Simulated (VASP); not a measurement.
# Al7Ga9N16 (P1) in VASP: further runs, part 2 of 2

VASP 6.6.1.

### 3 Single point, PBEsol

INCAR reads:

```
  PREC = Accurate
  ENCUT = 700
  EDIFF = 1E-6
  ISMEAR = -1
  SIGMA = 0.05
  LREAL = Auto
  LASPH = True
  NELM = 120
  ALGO = Normal
  ISIF = 2
  LWAVE = False
  LCHARG = False
  GGA = PS
  ISYM = -1
  NBANDS = 381
  GGA_COMPAT = False
  KPAR = 1
```

KPOINTS reads:

```
explicit points
1
Reciprocal
  0.25000000   0.25000000   0.25000000 1
```

POSCAR reads:

```
Al7Ga9N16
1.0
    9.4499292843      0.0000000000      0.0000000000
    0.0000000000     10.9144297263      0.0000000000
    0.0000000000      0.0000000000     10.2139033554
Ga Al N
27 21 48
Direct
    0.1661190000      0.0830140000      0.2478480000
    0.9997480000      0.3316910000      0.7510340000
    0.4994030000      0.0836800000      0.2499980000
    0.4999720000      0.0839650000      0.7497140000
    0.3326720000      0.3338090000      0.2499930000
    0.3327100000      0.3325080000      0.7499640000
    0.1661970000      0.5844760000      0.7490090000
    0.0005750000      0.8339470000      0.2509970000
    0.6672760000      0.3322360000      0.7470480000
    0.4986690000      0.5825720000      0.7482940000
    0.3321140000      0.8330100000      0.7509930000
    0.8338910000      0.5817450000      0.2518050000
    0.8349480000      0.5830190000      0.7480910000
    0.6663740000      0.8342970000      0.2500120000
    0.6681320000      0.8344710000      0.7500470000
    0.9993240000      0.1662730000      0.4996420000
    0.1658110000      0.4172660000      0.4978280000
    0.0013640000      0.6674690000      0.0000000000
    0.6670800000      0.1656440000      0.0008560000
    0.4990260000      0.4155420000      0.0018430000
    0.3325590000      0.6669470000      0.0028680000
    0.1670840000      0.9161320000      0.5007460000
    0.8341580000      0.4153190000      0.0017860000
    0.6663660000      0.6657400000      0.4990500000
    0.6662140000      0.6670900000      0.0009910000
    0.4992400000      0.9172180000      0.4989040000
    0.8349740000      0.9182280000      0.9988800000
    0.1658870000      0.0828390000      0.7510380000
    0.9999370000      0.3322350000      0.2479590000
    0.1668430000      0.5829240000      0.2504500000
    0.9996850000      0.8346590000      0.7482160000
    0.8339070000      0.0847380000      0.2502740000
    0.8340040000      0.0828370000      0.7482090000
    0.6669630000      0.3328620000      0.2521080000
    0.4991100000      0.5827980000      0.2514950000
    0.3327740000      0.8322980000      0.2483600000
    0.0010520000      0.1658930000      0.9990250000
    0.3332820000      0.1670450000      0.5004770000
    0.3316540000      0.1657860000      0.9980400000
    0.1666030000      0.4156470000      0.0012550000
    0.0005460000      0.6670150000      0.4993070000
    0.6671370000      0.1669340000      0.4979030000
    0.5006360000      0.4156710000      0.4972450000
    0.3329930000      0.6661010000      0.4962200000
    0.1667900000      0.9177940000      0.9981370000
    0.8333020000      0.4153010000      0.4972160000
    0.4985130000      0.9174200000      0.0004440000
    0.8336430000      0.9178180000      0.5003750000
    0.9964820000      0.1677590000      0.1864130000
    0.0004130000      0.1627070000      0.6911710000
    0.3330960000      0.1674460000      0.1834750000
    0.3287590000      0.1642300000      0.6868870000
    0.1627640000      0.4187400000      0.1884050000
    0.1655960000      0.4167700000      0.6880470000
    0.0030200000      0.6652490000      0.1906430000
    0.0004500000      0.6714680000      0.6856430000
    0.6699690000      0.1684470000      0.1925110000
    0.6705850000      0.1637810000      0.6846530000
    0.5040780000      0.4181430000      0.1932410000
    0.4995520000      0.4153890000      0.6833890000
    0.3332860000      0.6654070000      0.1945730000
    0.3328860000      0.6672680000      0.6826050000
    0.1698280000      0.9144630000      0.1849020000
    0.1636090000      0.9187900000      0.6920740000
    0.8327740000      0.4123510000      0.1927000000
    0.8347570000      0.4157870000      0.6833500000
    0.6636450000      0.6646270000      0.1921480000
    0.6666090000      0.6667960000      0.6891240000
    0.4960320000      0.9151000000      0.1867520000
    0.4993600000      0.9164050000      0.6888660000
    0.8338760000      0.9209790000      0.1896120000
    0.8370680000      0.9189290000      0.6873330000
    0.1701710000      0.0846940000      0.4388200000
    0.1663250000      0.0831320000      0.9386900000
    0.9968180000      0.3338470000      0.4342840000
    0.0039010000      0.3310920000      0.9425320000
    0.4992730000      0.0874320000      0.4414610000
    0.4963740000      0.0820090000      0.9416100000
    0.3359330000      0.3312890000      0.4411810000
    0.3295290000      0.3310430000      0.9419760000
    0.1659190000      0.5870400000      0.4367630000
    0.1673650000      0.5791580000      0.9400350000
    0.9962010000      0.8323480000      0.4420940000
    0.0039270000      0.8349910000      0.9349800000
    0.8299620000      0.0813860000      0.4368700000
    0.8369180000      0.0860500000      0.9345280000
    0.6669550000      0.3329740000      0.4391180000
    0.6662650000      0.3329050000      0.9376210000
    0.4964820000      0.5806610000      0.4375710000
    0.4987550000      0.5829020000      0.9387550000
    0.3332070000      0.8301350000      0.4346810000
    0.3329830000      0.8360580000      0.9423620000
    0.8373140000      0.5810320000      0.4426890000
    0.8337870000      0.5829860000      0.9390360000
    0.6702290000      0.8351780000      0.4405880000
    0.6633740000      0.8362070000      0.9412450000
```

Potentials or basis: VASP PAW PBE potentials, release 64 (Ga_d, Al, N).

Command:

```
$ cat potpaw_PBE.64/Ga_d/POTCAR potpaw_PBE.64/Al/POTCAR potpaw_PBE.64/N/POTCAR > POTCAR
$ mpirun -np 4 vasp_std > vasp.out
```

It took 18 min on 4 MPI ranks of AMD EPYC 7R13 (Zen 3), shared host; peak memory 0.6 GiB.

Results (log left out):

* Free energy: -683.2450 eV
* Pressure: -0.3 GPa
* Largest force: 0.022 eV/Å
* Band gap on the k mesh: 3.76 eV

Forces on the atoms (eV/Å):
```
Ga   0.007 -0.005  0.009
Ga   0.002  0.009 -0.003
Ga  -0.007 -0.007  0.000
Ga   0.000 -0.014 -0.003
Ga  -0.002  0.000  0.003
Ga  -0.005  0.013 -0.008
Ga   0.000  0.004  0.000
Ga  -0.004 -0.009 -0.001
Ga   0.002  0.004 -0.002
Ga   0.003  0.004 -0.001
Ga   0.002 -0.009 -0.009
Ga   0.003  0.005  0.003
Ga   0.000  0.009  0.000
Ga   0.000 -0.013  0.003
Ga  -0.005 -0.009 -0.003
Ga   0.015 -0.004 -0.015
Ga   0.002  0.014  0.001
Ga   0.000  0.001  0.006
Ga  -0.008  0.008  0.001
Ga   0.008  0.012 -0.002
Ga   0.000 -0.002  0.001
Ga  -0.010 -0.015  0.007
Ga  -0.007  0.010 -0.001
Ga   0.008 -0.001  0.005
Ga   0.004 -0.002  0.005
Ga   0.007 -0.007 -0.005
Ga   0.000 -0.009  0.003
Al   0.000 -0.007  0.001
Al   0.003  0.005 -0.001
Al   0.001  0.005  0.005
Al  -0.001 -0.010 -0.008
Al   0.003 -0.004  0.002
Al  -0.002 -0.004 -0.003
Al   0.003  0.008  0.001
Al  -0.003  0.008  0.004
Al  -0.003 -0.012  0.000
Al  -0.006  0.000 -0.001
Al  -0.002  0.005 -0.003
Al   0.004  0.004  0.003
Al   0.005  0.014 -0.002
Al  -0.007  0.001 -0.002
Al   0.000  0.003 -0.001
Al   0.000  0.010 -0.004
Al   0.001 -0.006  0.002
Al   0.003 -0.012  0.009
Al   0.001  0.012  0.001
Al   0.003 -0.009  0.007
Al   0.002 -0.012 -0.001
N    0.007 -0.003 -0.001
N    0.000  0.009 -0.004
N   -0.002  0.000  0.005
N    0.008  0.002  0.009
N    0.006 -0.010 -0.001
N   -0.001 -0.006  0.003
N   -0.011  0.007 -0.006
N    0.002 -0.006  0.008
N   -0.008 -0.005 -0.007
N   -0.008  0.003  0.008
N   -0.007 -0.011 -0.007
N    0.000 -0.009  0.013
N    0.001  0.003 -0.007
N    0.001  0.003  0.011
N   -0.008  0.013  0.001
N    0.009  0.002 -0.002
N   -0.003  0.002 -0.009
N   -0.001 -0.009  0.012
N    0.007  0.006 -0.005
N   -0.002  0.001  0.003
N    0.011  0.013  0.001
N    0.002  0.008  0.002
N    0.001 -0.004 -0.008
N   -0.008  0.003  0.003
N   -0.009 -0.001 -0.002
N    0.000  0.005 -0.003
N    0.009 -0.013  0.002
N   -0.010 -0.001 -0.003
N   -0.001 -0.005 -0.003
N    0.007  0.010 -0.006
N   -0.008  0.001 -0.005
N    0.008 -0.002 -0.006
N    0.000 -0.014  0.001
N   -0.002  0.009  0.001
N    0.009  0.010 -0.004
N   -0.009  0.003  0.003
N    0.004  0.009  0.003
N   -0.008 -0.001  0.004
N   -0.003 -0.007 -0.003
N   -0.003 -0.007 -0.002
N    0.005 -0.001  0.003
N   -0.002 -0.005  0.003
N    0.001  0.016  0.007
N   -0.001 -0.003 -0.005
N   -0.008  0.001 -0.007
N    0.001 -0.005  0.000
N   -0.012 -0.001 -0.004
N    0.012  0.002 -0.002
```

Levels at points of the mesh, in eV from the valence-band top:
| k point | band 324 | band 325 | band 326 | band 327 | band 328 | band 329 | band 330 | band 331 |
| --- | --- | --- | --- | --- | --- | --- | --- | --- |
| (0.25, 0.25, 0.25) | -0.29 | -0.24 | -0.06 | 0.00 | 3.76 | 4.66 | 4.73 | 4.83 |

Caveat: the PAW data sets were made with another functional, which shifts forces and pressure a little; a shifted mesh leaves out Γ, where band edges can lie. A k mesh can miss the band edges.
